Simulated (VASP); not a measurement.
Crystal: Mg.

```xyz
2
Lattice="3.2093 0.0000 0.0000 -1.6046 2.7793 0.0000 0.0000 0.0000 5.2103" Properties=species:S:1:pos:R:3 pbc="T T T"
Mg    0.0000    1.8529    1.3026
Mg    1.6046    0.9264    3.9077
```

```yaml
Program: VASP 6.6.1
Task: relaxation of cell and atoms
Functional: PBEsol
Potentials_or_basis: VASP PAW PBE potentials, release 64 (Mg)
Cutoff: 600 eV
k_mesh: 11 × 11 × 6
Occupations: fermi-dirac, width 0.1 eV
Spin: no spin polarisation
```

At the start: pressure -1.2 GPa; volume 23.24 Å³/atom.

**Question.** How do energy, volume and symmetry change on relaxing?

**Answer.** Over 3 steps the energy falls by 2.9 meV/atom and the volume is 22.48 Å³/atom (-3.3 %); space group P6_3/mmc (No. 194, to 0.1 Å) before and after.

Step by step:
```csv
step,energy change (eV),largest force (eV/Å),pressure (GPa),volume (Å³)
1,0.0000,0.0000,-1.19,46.47
2,-0.0054,0.0000,-0.31,45.33
3,-0.0058,0.0000,-0.01,44.96
```

Final structure:
```cif
data_structure
_symmetry_space_group_name_H-M 'P 1'
_symmetry_Int_Tables_number 1
_cell_length_a 3.1740
_cell_length_b 3.1740
_cell_length_c 5.1535
_cell_angle_alpha 90.000
_cell_angle_beta 90.000
_cell_angle_gamma 120.000
_cell_volume 44.96
loop_
_atom_site_label
_atom_site_type_symbol
_atom_site_fract_x
_atom_site_fract_y
_atom_site_fract_z
_atom_site_occupancy
Mg1 Mg 0.33333 0.66667 0.25000 1
Mg2 Mg 0.66667 0.33333 0.75000 1
```

Caveat: the PAW data sets were made with another functional, which shifts forces and pressure a little.

The PBEsol cell relaxation behind this (2 atoms in its input) took 33 s (wall time) on one MPI rank of Intel Xeon (Emerald Rapids). Launch command: `mpirun -np 1 vasp_std > vasp.out`. The host was shared, so the time is rough.
